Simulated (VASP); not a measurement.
A run of VASP 6.6.1:

INCAR

```
SYSTEM = Ta2H
ALGO = Normal
EDIFF = 1E-6
ENCUT = 500
GGA = PE
GGA_COMPAT = .FALSE.
ISIF = 2
ISMEAR = 0
LASPH = .TRUE.
LCHARG = .FALSE.
LREAL = .FALSE.
LWAVE = .FALSE.
NBANDS = 18
NELM = 120
PREC = Accurate
SIGMA = 0.1
```

Contents of KPOINTS:

```
k-points
0
G
  18 18 8
  0 0 0
```

Contents of POSCAR:

```
Ta2H
1.0
    2.8868140139      0.0000000000      0.0000000000
   -1.4434070069      2.5000542720      0.0000000000
    0.0000000000      0.0000000000      6.3865604313
Ta H
2 1
Direct
    0.0000000000      0.0000000000      0.2226924095
    0.0000000000      0.0000000000      0.7773075905
    0.0000000000      0.0000000000      0.5000000000
```

Potentials or basis: VASP PAW PBE potentials, release 64 (Ta_pv, H).

Launch:

```sh
$ cat potpaw_PBE.64/Ta_pv/POTCAR potpaw_PBE.64/H/POTCAR > POTCAR
$ mpirun -np 1 vasp_std > vasp.out
```

Hardware: 1 thread of Intel Xeon 8481C (shared host).

How long does it take, and how much memory?

It took 67 s on 1 thread of Intel Xeon 8481C, with other jobs on the host, peak memory 0.27 GiB. Counts: scf iterations 11, k points 185.
